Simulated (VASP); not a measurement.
Input of a VASP 6.6.1 run:

The input INCAR:

```
SYSTEM = Mn
ALGO = Normal
EDIFF = 1E-6
EDIFFG = -0.01
ENCUT = 600
GGA = PS
IBRION = 2
ISIF = 3
ISMEAR = 0
LASPH = .True.
LCHARG = .False.
LREAL = .False.
LWAVE = .False.
NELM = 100
NSW = 100
PREC = Accurate
SIGMA = 0.1
```

Contents of KPOINTS:

```
k-points
0
Gamma
  18 18 24
  0 0 0
```

POSCAR

```
Mn
1.0
    3.6155022466      0.0000000000      0.0000000000
   -1.8077511233      3.1311167930      0.0000000000
    0.0000000000      0.0000000000      2.3527693231
Mn
2
Direct
    0.3333333333      0.6666666667      0.0000000000
    0.6666666667      0.3333333333      0.0000000000
```

Potentials or basis: VASP PAW PBE potentials, release 64 (Mn_pv).

Run with:

```console
$ cat potpaw_PBE.64/Mn_pv/POTCAR > POTCAR
$ mpirun -np 1 vasp_std > vasp.out
```

Problem. Estimate the band gap on the k mesh.

Solution. Zero (band 13 reaches 8.64 eV, above the bottom of band 14 at 6.86 eV).

Problem. Predict the relaxed volume.

Solution. 13.37 Å³/atom.

Problem. Estimate the space group after relaxing (to 0.05 Å).

Solution. P6/mmm (No. 191).

Final structure:
```xyz
2
Lattice="3.6196 0.0000 0.0000 -1.8098 3.1347 0.0000 0.0000 0.0000 2.3564" Properties=species:S:1:pos:R:3 pbc="T T T"
Mn    0.0000    2.0898    0.0000
Mn    1.8098    1.0449    0.0000
```

Caveat: the PAW data sets were made with another functional, which shifts forces and pressure a little; the run has no spin polarisation. Spin polarisation is off, so any magnetic state and its effect on volume and gap are missing.

Time and hardware: the PBEsol cell relaxation behind this (2 atoms in its input) took 5.4 min (wall time) on one MPI rank of Intel Xeon Platinum 8488C (Sapphire Rapids). The host was shared with other jobs.
